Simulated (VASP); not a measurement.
Runs of VASP 6.6.1 on Cr. The structure is that of space group Im-3m (No. 229), or close to it. The cells are those of the table. 

```csv
cell,further INCAR settings,gap on the mesh (eV),pressure (GPa)
"a = 2.519 Å, angles 108.1, 110.1, 110.1°, 1 atom",ALGO = Fast; EDIFF = 1e-06; NBANDS = 12,none,-22.8
"a = 2.477 Å, angles 110.8, 108.8, 108.8°, 1 atom",ALGO = Fast; EDIFF = 1e-06; NBANDS = 12,none,-12.4
"a = 2.540 Å, angles 106.8, 110.8, 110.8°, 1 atom",ALGO = Fast; EDIFF = 1e-06; NBANDS = 12,none,(a)
"a = 2.457 Å, angles 112.2, 108.1, 108.1°, 1 atom",ALGO = Fast; EDIFF = 1e-07; NBANDS = 12,none,-5.8
```

Alike in all rows: task single point; level PBEsol; potentials or basis VASP PAW PBE potentials, release 64 (Cr_pv); no spin polarisation; k mesh 24 × 24 × 24; cutoff (eV) 520; smearing gaussian 0.15 eV.

**Question.** Fill in the values left out.

**Answer.** (a) -26.6.

Caveats: the PAW data sets were made with another functional, which shifts forces and pressure a little; the run has no spin polarisation.

A gap of «none» marks levels without a gap at the run's occupations.

Time and hardware: 4 timed runs behind this (PBEsol single point) needed 52 to 62 s of wall time each, on one MPI rank of Intel Xeon 6975P-C (Granite Rapids). Launch command: `mpirun -np 1 vasp_std > vasp.out`. The hosts were shared with other jobs.
